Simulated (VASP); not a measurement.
Here is a VASP 6.6.1 calculation.

The input INCAR:

```
ALGO = Normal
EDIFF = 1E-6
ENCUT = 520
GGA = PS
ISIF = 2
ISMEAR = -1
LASPH = True
LCHARG = True
LELF = True
LREAL = Auto
LVHAR = True
LWAVE = False
NBANDS = 61
NELM = 100
PREC = Accurate
SIGMA = 0.05
```

The input KPOINTS:

```
k-points
0
Gamma
  1 1 1
```

File POSCAR:

```
HN2Cl
1.0
    8.4319830000      0.0000000000      0.0000000000
    0.0000000000      8.4319830000      0.0000000000
    0.0000000000      0.0000000000      8.4319830000
N Cl H
10 5 5
Direct
    0.0967515453      0.9150115991      0.3756557393
    0.0904787906      0.8817919618      0.5017026363
    0.7640928018      0.1917048641      0.4827556456
    0.7154642168      0.0740596033      0.4536855801
    0.3343711590      0.2317908814      0.6605044048
    0.4366407968      0.2046722483      0.7369803758
    0.4401650990      0.6316048192      0.6666661324
    0.4362667776      0.6784588345      0.5449532147
    1.0411603791      0.4746204911      0.9097397277
    1.1097709633      0.5255063885      1.0085179641
    0.4618436309      0.3853786672      0.2268557037
    0.1434618956      0.0738180610     -0.0031946131
    0.7796457771      0.6229041706      0.2820358710
    0.4608462157      0.7614858737      0.0858499682
    0.8022734339      0.8176719787      0.8063484919
    0.5992317954      0.4538404440      0.2640018356
    0.1209974665     -0.0035308149      0.1282860888
    0.6708133611      0.7052577778      0.2014658086
    0.4292671625      0.6120972409      0.1252568836
    0.9438662318      0.8422813096      0.7510107408
```

Potentials or basis: VASP PAW PBE potentials, release 64 (N, Cl, H).

The run is started by

```console
$ cat potpaw_PBE.64/N/POTCAR potpaw_PBE.64/Cl/POTCAR potpaw_PBE.64/H/POTCAR > POTCAR
$ mpirun -np 1 vasp_gam > vasp.out
```

Problem. What does it give for the largest force?

Solution. 1.850 eV/Å.

Problem. Predict the pressure.

Solution. 0.7 GPa.

Forces in eV/Å, atoms in the order of the input:
```
N    0.102  0.404 -1.594
N   -0.085 -0.398  1.591
N    0.631  1.548  0.365
N   -0.630 -1.545 -0.384
N   -1.369  0.350 -1.031
N    1.372 -0.354  1.019
N    0.056 -0.664  1.726
N   -0.060  0.665 -1.724
N   -0.858 -0.634 -1.258
N    0.858  0.636  1.249
Cl   0.065  0.029  0.018
Cl  -0.038 -0.106  0.165
Cl  -0.066  0.049 -0.046
Cl  -0.018 -0.062  0.009
Cl   0.199  0.030 -0.075
H   -0.076 -0.032 -0.023
H    0.034  0.078 -0.152
H    0.071 -0.057  0.056
H    0.019  0.076 -0.013
H   -0.206 -0.011  0.101
```

Caveat: the k points lie up to 0.75 Å⁻¹ apart; the standard files for N, O and F lose accuracy on very short bonds; the PAW data sets were made with another functional, which shifts forces and pressure a little.

Timing: the PBEsol single point behind this (20 atoms in its input) took 64 s of wall time on one MPI rank of Intel Xeon 6975P-C (Granite Rapids). The host was shared, so the time is rough.
